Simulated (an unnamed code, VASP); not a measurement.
## AgI: VASP beside the unnamed code

File POSCAR:

```
AgI
1.0
    0.0000000000      3.2885749246      3.2885749246
    3.2885749246      0.0000000000      3.2885749246
    3.2885749246      3.2885749246      0.0000000000
Ag I
1 1
Direct
    0.0000000000      0.0000000000      0.0000000000
    0.2500000000      0.2500000000      0.2500000000
```

File INCAR.step1:

```
PREC     = Accurate       # precision mode
ENCUT    = 400            # plane-wave cutoff, eV
EDIFF    = 1E-5           # SCF threshold, eV
ISMEAR   = 0              # smearing method
SIGMA    = 0.01           # smearing width, eV
LREAL    = False          # projectors in reciprocal space
LASPH    = True           # aspherical terms in the spheres
NELM     = 120            # most SCF steps
ALGO     = Normal         # electronic algorithm
ISIF     = 2              # what is computed and relaxed
LWAVE    = True           # write WAVECAR
LCHARG   = False          # write CHGCAR
GGA      = PE             # functional
NBANDS   = 16             # bands
GGA_COMPAT= False
```

Contents of INCAR.step2:

```
PREC     = Accurate       # precision mode
ENCUT    = 400            # plane-wave cutoff, eV
EDIFF    = 1E-6           # SCF threshold, eV
ISMEAR   = 0              # smearing method
SIGMA    = 0.01           # smearing width, eV
LREAL    = False          # projectors in reciprocal space
LASPH    = True           # aspherical terms in the spheres
NELM     = 120            # most SCF steps
ALGO     = Normal         # electronic algorithm
ISIF     = 2              # what is computed and relaxed
LWAVE    = False          # write WAVECAR
LCHARG   = False          # write CHGCAR
GGA      = PE             # functional
LHFCALC  = True           # exact exchange
HFSCREEN = 0.2079         # screening, 1/A
PRECFOCK = Normal       
ISTART   = 1            
NBANDS   = 16             # bands
GGA_COMPAT= False
```

KPOINTS

```
Automatic mesh
0
Gamma
  4 4 4
```

Input for the unnamed code:

```yaml
crystal:
  lattice:
    - [0.0, 3.2885749246, 3.2885749246]
    - [3.2885749246, 0.0, 3.2885749246]
    - [3.2885749246, 3.2885749246, 0.0]
  atoms:
    - { symbol: Ag, position: [0.0, 0.0, 0.0] }
    - { symbol: I, position: [0.25, 0.25, 0.25] }
kpoints:
  mp_grid: { grid: [4, 4, 4] }
hamiltonian:
  xc: hse06
scf:
  occupations: { method: fixed }
  n_extra_bands: 4
output:
  forces: true
  stress: true
  eigenvalues: true
  write_density: true
  write_potential: true
  elf: true
  volumetric_format: npy
```

Alike in both runs: task single point; functional HSE06; k mesh 4 × 4 × 4; no spin polarisation.

|  | VASP | unnamed code |
| --- | --- | --- |
| version | VASP 6.6.1 | unnamed code |
| potentials or method | VASP PAW PBE potentials, release 64 (Ag, I) | plane waves, PAW |
| plane-wave cutoff (eV) | 400 | 420 |
| occupations | gaussian, width 0.01 eV | fixed |
| valence electrons in the cell | 18 | 36 |

The unnamed code gave:

```
gap on the k mesh at the Fermi level (eV) : 2.51
pressure (GPa)                            : 0.6
```

Problem. What did VASP give for the same quantities?

Solution. gap on the k mesh at the Fermi level (eV): 2.48; pressure (GPa): 0.4.

VASP's potentials hold 18 valence electrons a cell and the unnamed code's 36, so a difference there can come from the potentials and not from the codes. The unnamed code's warnings: stress exchange threshold loose, stress scf threshold loose.

Spin-orbit coupling is off throughout.

Run times:

- unnamed code: 15 s of wall time on 4 threads of an Arm Neoverse N1, started by `dft run input.yaml --threads 4 --pin off --max-ram 3686MiB --backend cpu --events-out ev --progress --plain --runs-dir out`.

Each run was timed once on a shared host, so it is rough. A time includes anything else that the run computed. The unnamed code was a development build. These times show the scale of the cost.
